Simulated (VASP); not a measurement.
Here is a VASP 6.6.1 calculation.

INCAR

```
PREC = Accurate
ENCUT = 520
EDIFF = 1E-7
ISMEAR = 0
SIGMA = 0.02
LREAL = False
LASPH = True
NELM = 120
ALGO = Normal
ISIF = 2
LWAVE = False
LCHARG = False
GGA = PS
IBRION = 2
NSW = 60
EDIFFG = -0.002
GGA_COMPAT = False
NELMIN = 4
```

Contents of KPOINTS:

```
Automatic mesh
0
Gamma
  6 6 6
```

The input POSCAR:

```
MgS
1.0
   -0.0158109662      2.5811089056      2.5964093269
    2.5811089056     -0.0158109662      2.5964093269
    2.5652979395      2.5652979395      0.0000000000
Mg S
1 1
Direct
    0.0000000000      0.0000000000      0.0000000000
    0.5000000000      0.5000000000      0.5000000000
```

Potentials or basis: VASP PAW PBE potentials, release 64 (Mg, S).

The run is started by

```sh
$ cat potpaw_PBE.64/Mg/POTCAR potpaw_PBE.64/S/POTCAR > POTCAR
$ mpirun -np 1 vasp_std > vasp.out
```

Problem. Estimate the band gap on the k mesh.

Solution. 2.68 eV (least direct gap 3.68 eV).

Stress tensor (GPa, compression positive):
```
 0.51  0.68  0.00
 0.68  0.51  0.00
 0.00  0.00 -0.17
```

Caveat: the cell differs from its parent crystal (strained cell); the PAW data sets were made with another functional, which shifts forces and pressure a little. A k mesh can miss the band edges.

The PBEsol relaxation behind this (2 atoms in its input) needed 20 s of wall time on one MPI rank of Intel Xeon 8481C. The host was shared, so the time is rough.
